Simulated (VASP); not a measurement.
# LiCl (P1) in VASP: relaxation of cell and atoms with PBE

Aim: the relaxation of cell and atoms of LiCl with PBE.

Everything below comes from runs of VASP 6.6.1. Logs are shortened: lines on timing, memory, paths and dates and some standing lists are left out, and cuts for length are marked.

### Step 1. The cell of the first run

The typed cell holds 8 atoms: a = 4.042 Å, b = 6.654 Å, c = 6.605 Å, α = 88.62°, β = 91.14°, γ = 88.90°.

### Step 2. Relaxation of cell and atoms, PBE

INCAR

```
PREC = Accurate
ENCUT = 600
EDIFF = 1E-6
ISMEAR = 0
SIGMA = 0.1
LREAL = F
LASPH = T
NELM = 80
ALGO = Normal
ISIF = 3
LWAVE = F
LCHARG = F
GGA = PE
IBRION = 2
NSW = 80
EDIFFG = -0.025
```

KPOINTS

```
regular mesh
0
Gamma
  4 2 2
```

POSCAR

```
LiCl
1.0
    0.0385494218     -0.0398533642      4.0415849679
    6.6529049090      0.0802733498      0.0649328438
    0.0802733498      6.6045586510     -0.0671292111
Li Cl
4 4
Direct
   -0.0105451500      0.6662838914      0.6843640607
    0.5156894644      0.8262178848      0.1697425352
   -0.0075241243      0.3221775461      0.3272864866
    0.4933561117      0.1667455244      0.8370624901
    0.4999671005      0.8050466701      0.8114896300
   -0.0005433118      0.6945236896      0.3045315436
    0.5039462956      0.2018387223      0.1816269200
    0.0056536139      0.3171660713      0.6838963338
```

Potentials or basis: VASP PAW PBE potentials, release 64 (Li_sv, Cl).

Launch:

```sh
$ cat potpaw_PBE.64/Li_sv/POTCAR potpaw_PBE.64/Cl/POTCAR > POTCAR
$ mpirun -np 1 vasp_std > vasp.out
```

OUTCAR:

```text
PREC = Accurate
   ENCUT = 600
   EDIFF = 1E-6
   ISMEAR = 0
   LREAL = F
   LASPH = T
   NELM = 80
   ISIF = 3
   GGA = PE
   IBRION = 2
   NSW = 80
   EDIFFG = -0.025

 ion  position               nearest neighbor table
   1  0.989  0.666  0.684-   8 2.32   5 2.35   5 2.42   6 2.51
   2  0.516  0.826  0.170-   6 2.28   5 2.37   6 2.45   7 2.50
   3  0.992  0.322  0.327-   7 2.34   8 2.35   7 2.43   6 2.48
   4  0.493  0.167  0.837-   7 2.29   8 2.39   5 2.42   8 2.54
   5  0.500  0.805  0.811-   1 2.35   2 2.37   4 2.42   1 2.42
   6  0.999  0.695  0.305-   2 2.28   2 2.45   3 2.48   1 2.51
   7  0.504  0.202  0.182-   4 2.29   3 2.34   3 2.43   2 2.50
   8  0.006  0.317  0.684-   1 2.32   3 2.35   4 2.39   4 2.54

  LATTYP: Found a triclinic cell.
 ALAT       =     6.6053875826
 B/A-ratio  =     1.4364074428
 C/A-ratio  =     0.6119194731
 COS(alpha) =     0.0004101592
 COS(beta)  =     0.0199045968
 COS(gamma) =     0.7130925261

  Lattice vectors:

 A1 = (   0.0802733498,   6.6045586510,  -0.0671292111)
 A2 = (   6.7331782588,   6.6848320008,  -0.0021963673)
 A3 = (  -0.0385494218,   0.0398533642,  -4.0415849679)

Analysis of symmetry for initial positions (statically):
=====================================================================
 Subroutine PRICEL returns:
 Original cell was already a primitive cell.

 Routine SETGRP: Setting up the symmetry group for a
 triclinic supercell.

 Subroutine GETGRP returns: Found  1 space group operations
 (whereof  1 operations were pure point group operations)
 out of a pool of  2 trial point group operations.

The static configuration has the point symmetry C_1 .

Analysis of symmetry for dynamics (positions and initial velocities):
=====================================================================
 Subroutine PRICEL returns:
 Original cell was already a primitive cell.

 Routine SETGRP: Setting up the symmetry group for a
 triclinic supercell.

 Subroutine GETGRP returns: Found  1 space group operations
 (whereof  1 operations were pure point group operations)
 out of a pool of  2 trial point group operations.

The dynamic configuration has the point symmetry C_1 .

 Subroutine INISYM returns: Found  1 space group operations
 (whereof  1 operations are pure point group operations),
 and found     1 'primitive' translations

----------------------------------------------------------------------------------------

                                     Primitive cell

  volume of cell :     177.5244

  direct lattice vectors                    reciprocal lattice vectors
     0.038549422 -0.039853364  4.041584968    -0.002446094  0.002545095  0.247476110
     6.652904909  0.080273350  0.064932844     0.150346680 -0.001842109 -0.001452201
     0.080273350  6.604558651 -0.067129211    -0.001842109  0.151448319  0.001510976

  length of vectors
     4.041965289  6.653706021  6.605387583     0.247501285  0.150364978  0.151467058

  position of ions in fractional coordinates (direct lattice)
     0.989454850  0.666283891  0.684364061
     0.515689464  0.826217885  0.169742535
     0.992475876  0.322177546  0.327286487
     0.493356112  0.166745524  0.837062490
     0.499967101  0.805046670  0.811489630
     0.999456688  0.694523690  0.304531544
     0.503946296  0.201838722  0.181626920
     0.005653614  0.317166071  0.683896334

  ion indices of the primitive-cell ions
   primitive index   ion index
                 1           1
                 2           2
                 3           3
                 4           4
                 5           5
                 6           6
                 7           7
                 8           8

----------------------------------------------------------------------------------------

 KPOINTS: regular mesh

Automatic generation of k-mesh.
 Grid dimensions read from file:
 generate k-points for:    4    2    2

 Generating k-lattice:

  Cartesian coordinates                     Fractional coordinates (reciprocal lattice)
    -0.000611524  0.000636274  0.061869028     0.250000000  0.000000000  0.000000000
     0.075173340 -0.000921054 -0.000726100     0.000000000  0.500000000 -0.000000000
    -0.000921054  0.075724159  0.000755488    -0.000000000 -0.000000000  0.500000000

  Length of vectors
     0.061875321  0.075182489  0.075733529

  Shift w.r.t. Gamma in fractional coordinates (k-lattice)
     0.000000000  0.000000000  0.000000000

 Subroutine IBZKPT returns following result:
 ===========================================

 Found     12 irreducible k-points:

 Following reciprocal coordinates:
            Coordinates               Weight
  0.000000  0.000000  0.000000      1.000000
  0.250000 -0.000000 -0.000000      2.000000
  0.500000 -0.000000 -0.000000      1.000000
  0.000000  0.500000  0.000000      1.000000
  0.250000  0.500000  0.000000      2.000000
  0.500000  0.500000 -0.000000      1.000000
  0.000000 -0.000000  0.500000      1.000000
  0.250000 -0.000000  0.500000      2.000000
  0.500000 -0.000000  0.500000      1.000000
  0.000000  0.500000  0.500000      1.000000
  0.250000  0.500000  0.500000      2.000000
  0.500000  0.500000  0.500000      1.000000
   k-points           NKPTS =     12   k-points in BZ     NKDIM =     12   number of bands    NBANDS=     25
   number of dos      NEDOS =    301   number of ions     NIONS =      8
   total plane-waves  NPLWV =  93312
   dimension x,y,z NGX =    32 NGY =   54 NGZ =   54
   dimension x,y,z NGXF=    64 NGYF=  108 NGZF=  108
   ions per type =               4   4
   NGX,Y,Z   is equivalent  to a cutoff of  13.16, 13.49, 13.59 a.u.
   NGXF,Y,Z  is equivalent  to a cutoff of  26.32, 26.98, 27.18 a.u.
 SYSTEM =  unknown system
   PREC   = accura    normal or accurate (medium, high low for compatibility)
   ISTART =      0    job   : 0-new  1-cont  2-samecut
   ICHARG =      2    charge: 1-file 2-atom 10-const
   ISPIN  =      1    spin polarized calculation?
   LNONCOLLINEAR =      F non collinear calculations
   LSORBIT =      F    spin-orbit coupling
   LASPH  =      T    aspherical Exc in radial PAW
   ENCUT  =  600.0 eV  44.10 Ry    6.64 a.u.   8.07 13.29 13.19*2*pi/ulx,y,z
   NELM   =     80;   NELMIN=  2; NELMDL= -5     # of ELM steps
   EDIFF  = 0.1E-05   stopping-criterion for ELM
   LREAL  =      F    real-space projection
   EDIFFG = -.3E-01   stopping-criterion for IOM
   NSW    =     80    number of steps for IOM
   IBRION =      2    ionic relax: 0-MD 1-quasi-New 2-CG
   NFREE  =      1    steps in history (QN), initial steepest desc. (CG)
   ISIF   =      3    stress and relaxation
   ISYM   =      2    0-nonsym 1-usesym 2-fastsym
   POTIM  = 0.5000    time-step for ionic-motion
   TEBEG  =    0.0;   TEEND  =   0.0 temperature during run
   PSTRESS=    0.0 pullay stress
   NELECT =      40.0000    total number of electrons
   NUPDOWN=      -1.0000    fix difference up-down
   EMIN   =  10.00;   EMAX   =-10.00  energy-range for DOS
   EFERMI =   0.00;   METHOD = LEGACY
   ISMEAR =     0;   SIGMA  =   0.10  broadening in eV -4-tet -1-fermi 0-gaus
   EFERMI_NEDOS =   21; number of points for ismear=-14 and -15
   IALGO  =     38    algorithm
   IMIX   =      4    mixing-type and parameters
     AMIX     =   0.40;   BMIX     =  1.00
     AMIX_MAG =   1.60;   BMIX_MAG =  1.00
  volume/ion in A,a.u.               =      22.19       149.75
  Fermi-wavevector in a.u.,A,eV,Ry     =   0.996190  1.882526 13.502343  0.992394
  Thomas-Fermi vector in A             =   2.128261
   LORBIT       =      0    0 simple, 1 ext, 2 COOP (PROOUT), +10 PAW based schemes
   GGA     = PE    functional components
   LHFCALC =     F    Hartree Fock is set to
   AEXX    =    0.0000 exact exchange contribution
   IVDW    =     0    specifies the selected vdW correction
   LEPSILON=     F    determine dielectric tensor
   LRPA    =     F    only Hartree local field effects (RPA)
 conjugate gradient relaxation of ions
 non-spin polarized calculation
 Gauss-broadening in eV      SIGMA  =   0.10
  energy-cutoff  :      600.00
  volume of cell :      177.52
 maximum number of plane-waves:      5958
   NGX = 17   NGY = 27   NGZ = 27

--------------------------------------- Ionic step        1  -------------------------------------------

 number of electron      39.9999996 magnetization

 Free energy of the ion-electron system (eV)
  ---------------------------------------------------
  ext. energy  EPLUGINS =         0.00000000
  ---------------------------------------------------
  free energy    TOTEN  =       -29.60915417 eV

  energy without entropy =      -29.60915417  energy(sigma->0) =      -29.60915417

------------------------ aborting loop because EDIFF is reached ----------------------------------------

  FORCE on cell =-STRESS in cart. coord.  units (eV):
  Direction    XX          YY          ZZ          XY          YZ          ZX
  --------------------------------------------------------------------------------------
  -------------------------------------------------------------------------------------
  Total       -0.3460990      0.3635663     -0.7948262     -0.2244634      0.4540935     -0.3997215
  in kB       -3.1235814      3.2812250     -7.1733924     -2.0258066      4.0982433     -3.6075301
  external PRESSURE =      -2.3385829 kB  Pullay stress =       0.0000000 kB
[... 107 lines left out ...]
  FREE ENERGIE OF THE ION-ELECTRON SYSTEM (eV)
  ---------------------------------------------------
  free  energy   TOTEN  =       -29.6833888481 eV

  energy  without entropy=      -29.6833888481  energy(sigma->0) =      -29.68338885

[... ionic steps 4 to 7 ...]

--------------------------------------- Ionic step        8  -------------------------------------------

 number of electron      40.0000005 magnetization

------------------------ aborting loop because EDIFF is reached ----------------------------------------

  FORCE on cell =-STRESS in cart. coord.  units (eV):
  Direction    XX          YY          ZZ          XY          YZ          ZX
  --------------------------------------------------------------------------------------
  -------------------------------------------------------------------------------------
  Total       -0.0292483      0.0277621     -0.0598861     -0.0150893      0.0104520     -0.0106634
  in kB       -0.2687721      0.2551144     -0.5503125     -0.1386606      0.0960470     -0.0979894
  external PRESSURE =      -0.1879901 kB  Pullay stress =       0.0000000 kB
[... 69 lines left out ...]
  energy  without entropy=      -29.6939751598  energy(sigma->0) =      -29.69397516

--------------------------------------- Ionic step       10  -------------------------------------------

 number of electron      40.0000003 magnetization

 Free energy of the ion-electron system (eV)
  ---------------------------------------------------
  ext. energy  EPLUGINS =         0.00000000
  ---------------------------------------------------
  free energy    TOTEN  =       -29.69434536 eV

  energy without entropy =      -29.69434536  energy(sigma->0) =      -29.69434536

 E-fermi :  -0.9763     XC(G=0):  -7.4286

 val. band max:       -1.5113830503   @ k =   0.0000   0.0000   0.0000
 cond. band min:       4.3997828068   @ k =   0.0000   0.0000   0.0000
 fundamental gap:      5.9111658571
 Fermi energy:        -0.9763412962

 k-point     1 :       0.0000    0.0000    0.0000
  band No.  band energies     occupation
      1     -44.4451      2.00000
      2     -44.4422      2.00000
      3     -44.4392      2.00000
      4     -44.4380      2.00000
      5     -14.1952      2.00000
      6     -13.9112      2.00000
[... 360 lines left out ...]
  FREE ENERGIE OF THE ION-ELECTRON SYSTEM (eV)
  ---------------------------------------------------
  free  energy   TOTEN  =       -29.6943453602 eV

  energy  without entropy=      -29.6943453602  energy(sigma->0) =      -29.69434536

 reached required accuracy - stopping structural energy minimisation
```

Run time: 2.8 min. Hardware: 1 thread of Intel Xeon 6975P-C (Granite Rapids), shared host; peak memory 0.31 GiB.

Results:

```
Free energy                           : -29.6943 eV
Relaxed volume                        : 21.78 Å³/atom
Relaxed cell                          : a = 3.961 Å, b = 6.618 Å, c = 6.648 Å, α = 90.00°, β = 90.00°, γ = 89.96°
Space group after relaxing (to 0.1 Å) : P4_2/mnm (No. 136)
Energy gained by relaxing             : 10.6 meV/atom
Ionic steps                           : 10
Pressure after relaxing               : 0.0 GPa
Largest force after relaxing          : 0.018 eV/Å
Band gap on the k mesh                : 5.91 eV
```

Forces in eV/Å, atoms in the order of the input:
```
Li  -0.002 -0.006  0.006
Li   0.001  0.000 -0.018
Li   0.002  0.003  0.003
Li  -0.014  0.009 -0.001
Cl   0.004  0.011  0.008
Cl  -0.002 -0.010  0.000
Cl  -0.002 -0.002  0.003
Cl   0.013 -0.005 -0.001
```

Step by step:
```tsv
step	energy change (eV)	largest force (eV/Å)	pressure (GPa)	volume (Å³)
1	0.0000	0.3878	-0.23	177.52
2	-0.0312	0.3036	-0.21	176.69
3	-0.0742	0.1370	0.01	174.14
4	-0.0743	0.1433	0.02	174.04
5	-0.0797	0.0985	0.02	174.02
6	-0.0832	0.0534	0.03	173.98
7	-0.0844	0.0282	0.00	174.18
8	-0.0848	0.0281	-0.02	174.35
9	-0.0848	0.0286	-0.02	174.39
10	-0.0852	0.0183	0.00	174.25
```

Final structure:
```
Li Cl
1.0
     0.00110    0.00015    3.96083
     6.61754    0.00079    0.00315
    -0.00058    6.64779   -0.00044
Li Cl
4 4
Direct
  0.99707 0.66975 0.67291
  0.50538 0.82991 0.17220
  0.99982 0.32996 0.32750
  0.49825 0.17070 0.82725
  0.49725 0.80718 0.81115
  0.00400 0.69300 0.31222
  0.50015 0.19298 0.18833
  0.99807 0.30653 0.68844
```

Caveat: the k points lie up to 0.47 Å⁻¹ apart in the final cell; the cutoff is under 1.25 times the usual one of these potentials, so pressure, stress and relaxed cells hold a basis-set (Pulay) error.
